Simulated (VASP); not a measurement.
# SiGe2 (P6/mmm) in VASP: further runs

The runs below take SiGe2 through single point, relaxation of cell and atoms, with PBE.

All numbers are computed with VASP 6.6.1; they aren't measurements. Logs are shortened: lines on timing, memory, paths and dates and some standing lists are left out, and cuts for length are marked.

## (1) The cell of the first run

The structure is hexagonal, space group P6/mmm (No. 191). Conventional cell: a = 4.664 Å, b = 4.664 Å, c = 2.906 Å, α = 90.00°, β = 90.00°, γ = 120.00°. Si (site symmetry 6/mmm) has 2 Si at 2.91 Å and 12 Ge at 3.06 Å within 3.8 Å. Ge (site symmetry -6m2) has 5 Ge at 2.69 to 2.91 Å and 6 Si at 3.06 Å within 3.6 Å.

The cell was generated, and may not be a known phase.

## (2) Single point, PBE

INCAR reads:

```
SYSTEM = SiGe2
PREC     = Accurate       ! precision mode
ENCUT    = 520            ! plane-wave cutoff, eV
EDIFF    = 1E-6           ! SCF threshold, eV
ISMEAR   = 0              ! smearing method
SIGMA    = 0.1            ! smearing width, eV
LREAL    = .False.        ! projectors in reciprocal space
LASPH    = .True.         ! aspherical terms in the spheres
NELM     = 80             ! most SCF steps
ALGO     = Normal         ! electronic algorithm
ISIF     = 2              ! what is computed and relaxed
LWAVE    = .False.        ! write WAVECAR
LCHARG   = .False.        ! write CHGCAR
GGA      = PE             ! functional
NBANDS   = 23             ! bands
```

KPOINTS reads:

```
regular mesh
0
Gamma
  6 6 4
  0 0 0
```

POSCAR reads:

```
SiGe2
1.0
    4.6638615844      0.0000000000      0.0000000000
   -2.3319307922      4.0390226118      0.0000000000
    0.0000000000      0.0000000000      2.9057959336
Si Ge
1 2
Direct
    0.0000000000      0.0000000000      0.0000000000
    0.3333333333      0.6666666667      0.5000000000
    0.6666666667      0.3333333333      0.5000000000
```

Potentials or basis: VASP PAW PBE potentials, release 64 (Si, Ge_d).

On the command line:

```
cat potpaw_PBE.64/Si/POTCAR potpaw_PBE.64/Ge_d/POTCAR > POTCAR
mpirun -np 1 vasp_std > vasp.out
```

OUTCAR:

```text
SYSTEM = SiGe2
   PREC = Accurate
   ENCUT = 520
   EDIFF = 1E-6
   ISMEAR = 0
   LREAL = .False.
   LASPH = .True.
   NELM = 80
   ISIF = 2
   GGA = PE

 ion  position               nearest neighbor table
   1  0.000  0.000  0.000-
   2  0.333  0.667  0.500-   3 2.69   3 2.69   3 2.69
   3  0.667  0.333  0.500-   2 2.69   2 2.69   2 2.69

  LATTYP: Found a hexagonal cell.
 ALAT       =     4.6638615844
 C/A-ratio  =     0.6230450628

  Lattice vectors:

 A1 = (   4.6638615844,   0.0000000000,   0.0000000000)
 A2 = (  -2.3319307922,   4.0390226118,   0.0000000000)
 A3 = (   0.0000000000,   0.0000000000,   2.9057959336)

Analysis of symmetry for initial positions (statically):
=====================================================================
 Subroutine PRICEL returns:
 Original cell was already a primitive cell.

 Routine SETGRP: Setting up the symmetry group for a
 hexagonal supercell.

 Subroutine GETGRP returns: Found 24 space group operations
 (whereof 24 operations were pure point group operations)
 out of a pool of 24 trial point group operations.

The static configuration has the point symmetry D_6h.

Analysis of symmetry for dynamics (positions and initial velocities):
=====================================================================
 Subroutine PRICEL returns:
 Original cell was already a primitive cell.

 Routine SETGRP: Setting up the symmetry group for a
 hexagonal supercell.

 Subroutine GETGRP returns: Found 24 space group operations
 (whereof 24 operations were pure point group operations)
 out of a pool of 24 trial point group operations.

The dynamic configuration has the point symmetry D_6h.

 Subroutine INISYM returns: Found 24 space group operations
 (whereof 24 operations are pure point group operations),
 and found     1 'primitive' translations

----------------------------------------------------------------------------------------

                                     Primitive cell

  volume of cell :      54.7378

  direct lattice vectors                    reciprocal lattice vectors
     4.663861584  0.000000000  0.000000000     0.214414597  0.123792325  0.000000000
[... 78 lines left out ...]
   ISPIN  =      1    spin polarized calculation?
   LNONCOLLINEAR =      F non collinear calculations
   LSORBIT =      F    spin-orbit coupling
   LASPH  =      T    aspherical Exc in radial PAW
   ENCUT  =  520.0 eV  38.22 Ry    6.18 a.u.   8.67  8.67  5.40*2*pi/ulx,y,z
   NELM   =     80;   NELMIN=  2; NELMDL= -5     # of ELM steps
   EDIFF  = 0.1E-05   stopping-criterion for ELM
   LREAL  =      F    real-space projection
   EDIFFG = 0.1E-04   stopping-criterion for IOM
   NSW    =      0    number of steps for IOM
   IBRION =     -1    ionic relax: 0-MD 1-quasi-New 2-CG
   NFREE  =      0    steps in history (QN), initial steepest desc. (CG)
   ISIF   =      2    stress and relaxation
   ISYM   =      2    0-nonsym 1-usesym 2-fastsym
   POTIM  = 0.5000    time-step for ionic-motion
   TEBEG  =    0.0;   TEEND  =   0.0 temperature during run
   PSTRESS=    0.0 pullay stress
   NELECT =      32.0000    total number of electrons
   NUPDOWN=      -1.0000    fix difference up-down
   EMIN   =  10.00;   EMAX   =-10.00  energy-range for DOS
   EFERMI =   0.00;   METHOD = LEGACY
   ISMEAR =     0;   SIGMA  =   0.10  broadening in eV -4-tet -1-fermi 0-gaus
   EFERMI_NEDOS =   21; number of points for ismear=-14 and -15
   IALGO  =     38    algorithm
   IMIX   =      4    mixing-type and parameters
     AMIX     =   0.40;   BMIX     =  1.00
     AMIX_MAG =   1.60;   BMIX_MAG =  1.00
  volume/ion in A,a.u.               =      18.25       123.13
  Fermi-wavevector in a.u.,A,eV,Ry     =   1.368871  2.586791 25.494697  1.873807
  Thomas-Fermi vector in A             =   2.494797
   LORBIT       =      0    0 simple, 1 ext, 2 COOP (PROOUT), +10 PAW based schemes
   GGA     = PE    functional components
   LHFCALC =     F    Hartree Fock is set to
   AEXX    =    0.0000 exact exchange contribution
   IVDW    =     0    specifies the selected vdW correction
   LEPSILON=     F    determine dielectric tensor
   LRPA    =     F    only Hartree local field effects (RPA)
 non-spin polarized calculation
 Gauss-broadening in eV      SIGMA  =   0.10
  energy-cutoff  :      520.00
  volume of cell :       54.74
 maximum number of plane-waves:      1486
 NGX is ok and might be reduce to    36

 number of electron      31.9999992 magnetization

 Free energy of the ion-electron system (eV)
  ---------------------------------------------------
  ext. energy  EPLUGINS =         0.00000000
  ---------------------------------------------------
  free energy    TOTEN  =       -12.88961486 eV

  energy without entropy =      -12.87943175  energy(sigma->0) =      -12.88452331

 E-fermi :   7.2259     XC(G=0): -11.0632

 val. band max:        7.1443520511   @ k =   0.1667   0.1667   0.5000
 cond. band min:       7.2734967586   @ k =   0.3333   0.0000   0.5000
 fundamental gap:      0.1291447074
 Fermi energy:         7.2259456085

 k-point     1 :       0.0000    0.0000    0.0000
  band No.  band energies     occupation
      1     -17.5651      2.00000
      2     -17.4894      2.00000
      3     -17.4894      2.00000
      4     -17.4769      2.00000
      5     -17.4553      2.00000
      6     -17.4553      2.00000
[... 535 lines left out ...]
     22      14.1443      0.00000
     23      16.3874      0.00000

------------------------ aborting loop because EDIFF is reached ----------------------------------------

  FORCE on cell =-STRESS in cart. coord.  units (eV):
  Direction    XX          YY          ZZ          XY          YZ          ZX
  --------------------------------------------------------------------------------------
  -------------------------------------------------------------------------------------
  Total       -0.0224757     -0.0224757      0.0009568      0.0000000     -0.0000000      0.0000000
  in kB       -0.6578662     -0.6578662      0.0280053      0.0000000     -0.0000000      0.0000000
  external PRESSURE =      -0.4292424 kB  Pullay stress =       0.0000000 kB

 VOLUME and BASIS-vectors are now :
 -----------------------------------------------------------------------------
  energy-cutoff  :      520.00
  volume of cell :       54.74
      direct lattice vectors                 reciprocal lattice vectors
     4.663861584  0.000000000  0.000000000     0.214414597  0.123792325  0.000000000
    -2.331930792  4.039022612  0.000000000     0.000000000  0.247584650  0.000000000
     0.000000000  0.000000000  2.905795934     0.000000000  0.000000000  0.344139789

 POSITION                                       TOTAL-FORCE (eV/Angst)
 -----------------------------------------------------------------------------------
      0.00000      0.00000      0.00000         0.000000      0.000000      0.000000
     -0.00000      2.69268      1.45290        -0.000000      0.000000     -0.000000
      2.33193      1.34634      1.45290         0.000000     -0.000000      0.000000
 -----------------------------------------------------------------------------------
    total drift:                                0.000000      0.000000     -0.000000

  FREE ENERGIE OF THE ION-ELECTRON SYSTEM (eV)
  ---------------------------------------------------
  free  energy   TOTEN  =       -12.8896148618 eV

  energy  without entropy=      -12.8794317525  energy(sigma->0) =      -12.88452331
```

OSZICAR:

```text
N       E                     dE             d eps       ncg     rms          rms(c)
DAV:   1     0.217725942760E+03    0.21773E+03   -0.15557E+04  1133   0.352E+03
DAV:   2     0.197414951419E+02   -0.19798E+03   -0.18941E+03   994   0.663E+02
DAV:   3    -0.118155825621E+02   -0.31557E+02   -0.31112E+02  1183   0.144E+02
DAV:   4    -0.129154065867E+02   -0.10998E+01   -0.10987E+01  1092   0.305E+01
DAV:   5    -0.129375795238E+02   -0.22173E-01   -0.22172E-01  1170   0.476E+00    0.243E+00
DAV:   6    -0.129048975743E+02    0.32682E-01   -0.29018E-02  1286   0.203E+00    0.133E+00
DAV:   7    -0.128899238358E+02    0.14974E-01   -0.23999E-02  1308   0.172E+00    0.121E-01
DAV:   8    -0.128896086570E+02    0.31518E-03   -0.21113E-03  1188   0.641E-01    0.605E-02
DAV:   9    -0.128896107091E+02   -0.20521E-05   -0.86058E-05  1094   0.739E-02    0.213E-02
DAV:  10    -0.128896140580E+02   -0.33489E-05   -0.39602E-06  1167   0.200E-02    0.573E-03
DAV:  11    -0.128896148618E+02   -0.80379E-06   -0.35398E-07   560   0.554E-03
   1 F= -.12889615E+02 E0= -.12884523E+02  d E =-.101831E-01
```

stdout:

```text
POSCAR found type information on POSCAR SiGe
 POSCAR found :  2 types and       3 ions
 scaLAPACK will be used
 LDA part: xc-table for (Slater+PW92), standard interpolation
 POSCAR, INCAR and KPOINTS ok, starting setup
 FFT: planning ... GRIDC
 FFT: planning ... GRID_SOFT
 FFT: planning ... GRID
 WAVECAR not read
 entering main loop
```

Wall time 23 s (1 thread of Intel Xeon 6975P-C (Granite Rapids), shared host); peak memory 0.17 GiB.

Results:

```
Free energy            : -12.8896 eV
Pressure               : 0.0 GPa
Band gap on the k mesh : zero (bands 16 and 17 overlap by 5.01 eV)
```

Levels at points of the mesh, in eV from the Fermi level:
| k point | band 12 | band 13 | band 14 | band 15 | band 16 | band 17 | band 18 | band 19 | band 20 | band 21 |
| --- | --- | --- | --- | --- | --- | --- | --- | --- | --- | --- |
| (0.00, 0.00, 0.00) | -5.71 | -5.37 | -3.32 | -3.32 | -3.02 | -3.02 | 3.24 | 6.51 | 8.69 | 9.36 |
| (0.50, 0.00, 0.00) | -10.70 | -7.05 | -5.48 | 1.80 | 1.88 | 3.19 | 3.45 | 5.21 | 5.23 | 5.46 |
| (0.00, 0.00, 0.50) | -7.79 | -2.40 | -0.96 | -0.74 | -0.74 | -0.63 | -0.12 | 0.75 | 0.75 | 1.53 |
| (0.50, 0.00, 0.50) | -7.00 | -6.04 | -5.01 | -2.91 | -2.20 | -1.76 | -0.12 | 4.52 | 4.96 | 6.24 |

Caveat: the k points lie up to 0.54 Å⁻¹ apart, too coarse for converged energies and pressures of a metal.

## (3) Single point, PBE

This run uses another cell than the first one, of 19.69 Å³/atom.

INCAR reads:

```
SYSTEM = SiGe2
ALGO     = Normal         ! electronic algorithm
EDIFF    = 1E-7           ! SCF threshold, eV
ENCUT    = 520            ! plane-wave cutoff, eV
GGA      = PE             ! functional
ISIF     = 2              ! what is computed and relaxed
ISMEAR   = 0              ! smearing method
LASPH    = .TRUE.         ! aspherical terms in the spheres
LCHARG   = .FALSE.        ! write CHGCAR
LREAL    = .FALSE.        ! projectors in reciprocal space
LWAVE    = .FALSE.        ! write WAVECAR
NBANDS   = 23             ! bands
NELM     = 60             ! most SCF steps
PREC     = Accurate       ! precision mode
SIGMA    = 0.1            ! smearing width, eV
```

KPOINTS reads:

```
k-points
0
G
  6 6 4
  0 0 0
```

POSCAR reads:

```
SiGe2
1.0
    3.9439605600      0.0000000000      0.0000000000
   -1.9719802800      3.4155700400      0.0000000000
    0.0000000000      0.0000000000      4.3839514800
Si Ge
1 2
Direct
    0.0000000000      0.0000000000      0.0000000000
    0.3333333300      0.6666666700      0.5000000000
    0.6666666700      0.3333333300      0.5000000000
```

Potentials or basis: VASP PAW PBE potentials, release 64 (Si, Ge_d).

On the command line:

```
cat potpaw_PBE.64/Si/POTCAR potpaw_PBE.64/Ge_d/POTCAR > POTCAR
mpirun -np 1 vasp_std > vasp.out
```

It took 40 s on 1 thread of Intel Xeon 6975P-C (Granite Rapids), shared host; peak memory 0.18 GiB.

The run converged. Its results:

- Free energy: -11.4470 eV
- Pressure: 10.0 GPa
- Band gap on the k mesh: zero (bands 16 and 17 overlap by 1.44 eV)

Stress tensor (GPa, compression positive):
```
16.35  0.00  0.00
 0.00 16.35  0.00
 0.00  0.00 -2.80
```

Levels at points of the mesh, in eV from the Fermi level:
```tsv
k point	band 14	band 15	band 16	band 17	band 18	band 19
(0.00, 0.00, 0.00)	-2.24	-2.24	-0.97	0.01	0.01	3.36
(0.50, 0.00, 0.00)	-4.42	-1.52	-1.32	-0.66	0.32	2.39
(0.00, 0.00, 0.50)	-2.00	-0.62	0.77	1.22	1.51	1.51
(0.50, 0.00, 0.50)	-4.88	-3.90	-1.70	0.20	0.55	5.26
```

Caveat: the stress differs along the axes, from -3 to 16 GPa.

## (4) Single point, PBE

This run uses another cell than the first one, of 18.02 Å³/atom.

INCAR reads:

```
SYSTEM = SiGe2
ALGO = Normal
EDIFF = 1E-6
ENCUT = 520
GGA = PE
ISIF = 2
ISMEAR = 0
LASPH = .TRUE.
LCHARG = .FALSE.
LREAL = .FALSE.
LWAVE = .FALSE.
NBANDS = 23
NELM = 100
PREC = Accurate
SIGMA = 0.1
```

KPOINTS reads:

```
k-points
0
G
  6 6 6
  0 0 0
```

POSCAR reads:

```
SiGe2
1.0
    4.7767613888      0.0000000000      0.0000000000
   -2.3883806944      4.1367967105      0.0000000000
    0.0000000000      0.0000000000      2.7350465768
Si Ge
1 2
Direct
    0.0000000000      0.0000000000      0.0000000000
    0.3333333333      0.6666666667      0.5000000000
    0.6666666667      0.3333333333      0.5000000000
```

Potentials or basis: VASP PAW PBE potentials, release 64 (Si, Ge_d).

On the command line:

```
cat potpaw_PBE.64/Si/POTCAR potpaw_PBE.64/Ge_d/POTCAR > POTCAR
mpirun -np 1 vasp_std > vasp.out
```

OUTCAR:

```text
SYSTEM = SiGe2
   EDIFF = 1E-6
   ENCUT = 520
   GGA = PE
   ISIF = 2
   ISMEAR = 0
   LASPH = .TRUE.
   LREAL = .FALSE.
   NELM = 100
   PREC = Accurate

 ion  position               nearest neighbor table
   1  0.000  0.000  0.000-
   2  0.333  0.667  0.500-   3 2.76   3 2.76   3 2.76
   3  0.667  0.333  0.500-   2 2.76   2 2.76   2 2.76

  LATTYP: Found a hexagonal cell.
 ALAT       =     4.7767613888
 C/A-ratio  =     0.5725734141

  Lattice vectors:

 A1 = (   4.7767613888,   0.0000000000,   0.0000000000)
 A2 = (  -2.3883806944,   4.1367967105,   0.0000000000)
 A3 = (   0.0000000000,   0.0000000000,   2.7350465768)

Analysis of symmetry for initial positions (statically):
=====================================================================
 Subroutine PRICEL returns:
 Original cell was already a primitive cell.

 Routine SETGRP: Setting up the symmetry group for a
 hexagonal supercell.

 Subroutine GETGRP returns: Found 24 space group operations
[... 163 lines left out ...]
  ---------------------------------------------------
  free energy    TOTEN  =       -13.09652900 eV

  energy without entropy =      -13.08967857  energy(sigma->0) =      -13.09310379

 E-fermi :   7.4698     XC(G=0): -11.1216

 val. band max:        7.4595112210   @ k =   0.1667   0.0000   0.3333
 cond. band min:       7.4796073532   @ k =   0.5000   0.0000   0.5000
 fundamental gap:      0.0200961322
 Fermi energy:         7.4697748596

 k-point     1 :       0.0000    0.0000    0.0000
  band No.  band energies     occupation
      1     -17.4369      2.00000
      2     -17.3690      2.00000
      3     -17.3289      2.00000
      4     -17.3289      2.00000
      5     -17.2774      2.00000
      6     -17.2774      2.00000
[... 613 lines left out ...]
     22      13.5510      0.00000
     23      14.0345      0.00000

 [... further k-points ...]

------------------------ aborting loop because EDIFF is reached ----------------------------------------

  FORCE on cell =-STRESS in cart. coord.  units (eV):
  Direction    XX          YY          ZZ          XY          YZ          ZX
  --------------------------------------------------------------------------------------
  -------------------------------------------------------------------------------------
  Total        0.0357034      0.0357034      0.0657239     -0.0000000      0.0000000     -0.0000000
  in kB        1.0584184      1.0584184      1.9483689     -0.0000000      0.0000000     -0.0000000
  external PRESSURE =       1.3550686 kB  Pullay stress =       0.0000000 kB

 VOLUME and BASIS-vectors are now :
 -----------------------------------------------------------------------------
  energy-cutoff  :      520.00
  volume of cell :       54.05
      direct lattice vectors                 reciprocal lattice vectors
     4.776761389  0.000000000  0.000000000     0.209346860  0.120866466  0.000000000
    -2.388380694  4.136796710  0.000000000     0.000000000  0.241732933  0.000000000
     0.000000000  0.000000000  2.735046577     0.000000000  0.000000000  0.365624486

 POSITION                                       TOTAL-FORCE (eV/Angst)
 -----------------------------------------------------------------------------------
      0.00000      0.00000      0.00000        -0.000000      0.000000     -0.000000
     -0.00000      2.75786      1.36752        -0.000000      0.000000      0.000000
      2.38838      1.37893      1.36752         0.000000      0.000000     -0.000000
 -----------------------------------------------------------------------------------
    total drift:                                0.000000      0.000000     -0.000000

  FREE ENERGIE OF THE ION-ELECTRON SYSTEM (eV)
  ---------------------------------------------------
  free  energy   TOTEN  =       -13.0965289982 eV

  energy  without entropy=      -13.0896785725  energy(sigma->0) =      -13.09310379
```

It took 27 s on 1 thread of Intel Xeon 6975P-C (Granite Rapids), shared host; peak memory 0.17 GiB.

Results:

| Quantity | Value |
| --- | --- |
| Free energy | -13.0965 eV |
| Pressure | 0.1 GPa |
| Band gap on the k mesh | zero (bands 16 and 17 overlap by 5.10 eV) |

Caveat: the k points lie up to 0.38 Å⁻¹ apart, too coarse for converged energies and pressures of a metal.

(Part 1 of 2 ends here.)

The gap in the log of VASP goes by the Fermi energy; the results here count the filled bands.